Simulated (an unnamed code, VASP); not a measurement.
**One calculation of Si, two programs**

Contents of INCAR:

```
  ALGO = Normal
  DIPOL = 0.5 0.5 0.494
  EDIFF = 1E-7
  ENCUT = 520
  GGA = PE
  IDIPOL = 3
  ISIF = 2
  ISMEAR = 0
  LASPH = True
  LCHARG = False
  LDIPOL = True
  LREAL = False
  LWAVE = False
  NBANDS = 13
  NELM = 60
  PREC = Accurate
  SIGMA = 0.1
```

KPOINTS

```
k-points
0
Gamma
  6 6 1
```

Contents of POSCAR:

```
Si
1.0
    2.6233530000      0.0000000000      0.0000000000
    0.0000000000      2.6233530000      0.0000000000
    0.0000000000      0.0000000000     19.0000000000
Si
3
Direct
    0.5000000000      0.5000000000      0.6083310600
    0.5000000000      0.5000000000      0.4832796100
    0.5000000000      0.5000000000      0.3916689400
```

Input for the unnamed code:

```yaml
crystal:
  lattice:
    - [2.623353, 0.0, 0.0]
    - [0.0, 2.623353, 0.0]
    - [0.0, 0.0, 19.0]
  atoms:
    - { symbol: Si, position: [0.5, 0.5, 0.60833106] }
    - { symbol: Si, position: [0.5, 0.5, 0.48327961] }
    - { symbol: Si, position: [0.5, 0.5, 0.39166894] }
  periodic: [true, true, false]
basis:
  ecutwfc: 420
kpoints:
  mp_grid: { grid: [6, 6, 1] }
hamiltonian:
  xc: pbe
scf:
  occupations: { method: gaussian, width: 0.1 }
  lower_state_search: "off"
output:
  forces: true
  stress: true
  eigenvalues: true
```

Alike in both runs: task single point; functional PBE; k mesh 6 × 6 × 1; occupations gaussian, width 0.1 eV; no spin polarisation.

|  | VASP | unnamed code |
| --- | --- | --- |
| version | VASP 6.6.1 | unnamed code |
| potentials or method | VASP PAW PBE potentials, release 64 (Si) | scalar-relativistic, plane waves, PAW |
| plane-wave cutoff (eV) | 520 | 420 |
| valence electrons in the cell | 12 | 12 |

```tsv
	VASP	unnamed code	unnamed code less VASP
gap on the k mesh at the Fermi level (eV)	none	none	-
rms of the force components (eV/Å)	8.636	8.714	+0.0774
```

Atom by atom the forces differ by 0.077 eV/Å (rms over components). A gap of «none» marks a metal or a gap that the smearing closes. The functional is the same, so the differences come from potentials, cutoffs and numerics. The unnamed code's warnings: slab cell height set.

The k mesh is coarse, so the values compare programs but aren't converged.

Run times:

|  | unnamed code | VASP |
| --- | --- | --- |
| wall time | 2.3 s | not given |
| run on | 1 thread | 1 core |
| processor | Arm Neoverse V2 | Intel Xeon 6975P-C (Granite Rapids) |
| launch command | `dft run input.yaml --threads 1 --pin off --max-ram 2048MiB --backend cpu --events-out ev --progress --plain --runs-dir out` | `mpirun -np 1 vasp_std > vasp.out` |

Each time is that of a single run on a host shared with other jobs, which can slow it. A time includes anything else that the run computed. The unnamed code was a development build.
